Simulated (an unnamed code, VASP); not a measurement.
# One calculation of Si, two programs

```
Si
1.0
     3.89200    0.00000    0.00000
    -1.94600    3.37057    0.00000
     0.00000    0.00000   28.00000
Si
2
Cartesian
  0.0000 2.2470 14.2145
  1.9460 1.1235 13.7855
```

Alike in both runs: task single point; functional LDA; k mesh 15 × 15 × 1; occupations gaussian, width 0.1 eV; no spin polarisation.

```csv
,VASP,unnamed code
version,VASP 6.6.1,unnamed code
potentials or method,"VASP PAW LDA potentials, release 64 (Si)","scalar-relativistic, plane waves, PAW"
plane-wave cutoff (eV),520,420
valence electrons in the cell,8,8
```

VASP gave:

```
gap on the k mesh at the Fermi level (eV)  : none
rms of the force components (eV/Å)         : 0.055
work function, face that differs most (eV) : 4.79
```

Q: Which values does the unnamed code return?

A: gap on the k mesh at the Fermi level (eV): none; rms of the force components (eV/Å): 0.055; work function, face that differs most (eV): 4.78.

The unnamed code warns that its potentials were made for another functional, while VASP's fit it. LDA's correlation is that of Perdew and Zunger in VASP and of Perdew and Wang (1992) in the unnamed code. Atom by atom the forces differ by 0.000 eV/Å (rms over components). A gap of «none» marks a metal or a gap that the smearing closes. The unnamed code's warnings: xc potential rough in thin density.

Time and hardware:

- unnamed code: 8.8 s of wall time on 1 thread of an Arm Neoverse V1, started by `dft run input.yaml --threads 1 --pin off --max-ram 3072MiB --backend cpu --events-out ev --progress --plain --runs-dir out`.

Each time is that of a single run on a shared host, so it is rough. A time includes anything else that the run computed. The unnamed code was a development build.
